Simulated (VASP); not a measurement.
Write the native input for VASP 6.6.1 that does the following.

| Item | Value |
| --- | --- |
| Task | single point |
| Functional | PBE |
| Dispersion | D3(BJ) |
| Potentials or basis | VASP PAW PBE potentials, release 64 (C) |
| Cutoff | 520 eV |
| k mesh | 15 × 15 × 15 |
| Occupations | gaussian, width 0.05 eV |
| Spin | no spin polarisation |
| Dipole correction | no |
| Further INCAR settings | ALGO = Normal; EDIFF = 1e-06; NBANDS = 11 |

The structure of C lies in POSCAR:

```
C
1.0
    1.2324809262      0.7115731945      3.3609366220
   -1.2324809262      0.7115731945      3.3609366220
    0.0000000000     -1.4231463891      3.3609366220
C
2
Direct
    0.1525422498      0.1525422498      0.1947023540
    0.8474577502      0.8474577502      0.8052976460
```

This cell differs from its parent crystal: atoms displaced along a vibrational mode.

These files were run (other wordings do the same):

INCAR

```
SYSTEM = C
PREC     = Accurate       ! precision mode
ENCUT    = 520            ! plane-wave cutoff, eV
EDIFF    = 1E-6           ! SCF threshold, eV
ISMEAR   = 0              ! smearing method
SIGMA    = 0.05           ! smearing width, eV
LREAL    = .FALSE.        ! projectors in reciprocal space
LASPH    = .TRUE.         ! aspherical terms in the spheres
NELM     = 100            ! most SCF steps
ALGO     = Normal         ! electronic algorithm
ISIF     = 2              ! what is computed and relaxed
LWAVE    = .FALSE.        ! write WAVECAR
LCHARG   = .FALSE.        ! write CHGCAR
GGA      = PE             ! functional
IVDW     = 12             ! dispersion correction
NBANDS   = 11             ! bands
```

KPOINTS

```
regular mesh
0
G
  15 15 15
  0 0 0
```

Potentials or basis: VASP PAW PBE potentials, release 64 (C).

Command:

```bash
$ cat potpaw_PBE.64/C/POTCAR > POTCAR
$ mpirun -np 1 vasp_std > vasp.out
```

It gave:

| Property | Result |
| --- | --- |
| Pressure | 7.9 GPa |
| Largest force | 7.427 eV/Å |
| Dispersion energy per atom | -0.156 eV |

Caveat: the cell differs from its parent crystal (atoms displaced along a vibrational mode); the stress differs along the axes, from -4 to 27 GPa; forces of over 1 eV/Å act on the atoms, so gaps and moduli don't describe the material at rest.

Run time: 110 s on 1 thread of Intel(R) Xeon(R) 6975P-C (Granite Rapids) (shared host), peak memory 0.27 GiB.
